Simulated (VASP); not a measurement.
Set up this calculation in VASP 6.6.1, as the native input.

- Task: single point
- Functional: PBE
- Dispersion: D3(BJ)
- Potentials or basis: VASP PAW PBE potentials, release 64 (S, Zr_sv)
- Cutoff: 400 eV
- k mesh: 12 × 12 × 1
- Occupations: gaussian, width 0.04 eV
- Spin: no spin polarisation
- Dipole correction: yes
- Further INCAR settings: ALGO = Normal; EDIFF = 1e-06; NBANDS = 19; NELMDL = -8

The structure of ZrS2 lies in POSCAR:

```
ZrS2
1.0
    3.6484476559      0.0000000000      0.0000000000
   -1.8242238279      3.1596483544      0.0000000000
    0.0000000000      0.0000000000     22.5000000000
S Zr
2 1
Direct
    0.3333333333      0.6666666667      0.3408046889
    0.6666666667      0.3333333333      0.4708461046
    0.0000000000      0.0000000000      0.4054707337
```

These files were run (other wordings do the same):

INCAR

```
ALGO = Normal
DIPOL = 0.5 0.5 0.406
EDIFF = 1E-6
ENCUT = 400
GGA = PE
GGA_COMPAT = False
IDIPOL = 3
ISIF = 2
ISMEAR = 0
IVDW = 12
LASPH = True
LCHARG = False
LDIPOL = True
LREAL = False
LWAVE = False
NBANDS = 19
NELM = 120
NELMDL = -8
PREC = Accurate
SIGMA = 0.04
```

KPOINTS

```
k-points
0
Gamma
  12 12 1
```

Potentials or basis: VASP PAW PBE potentials, release 64 (S, Zr_sv).

Command:

```console
$ cat potpaw_PBE.64/S/POTCAR potpaw_PBE.64/Zr_sv/POTCAR > POTCAR
$ mpirun -np 1 vasp_std > vasp.out
```

Results of the run:

| Item | Value |
| --- | --- |
| Largest force | 0.129 eV/Å |
| Band gap on the k mesh | 1.09 eV (least direct gap 1.68 eV) |
| Dispersion energy per atom | -0.246 eV |

Wall time 76 s on 1 thread of Intel Xeon 8481C, on a shared host, peak memory 0.31 GiB.
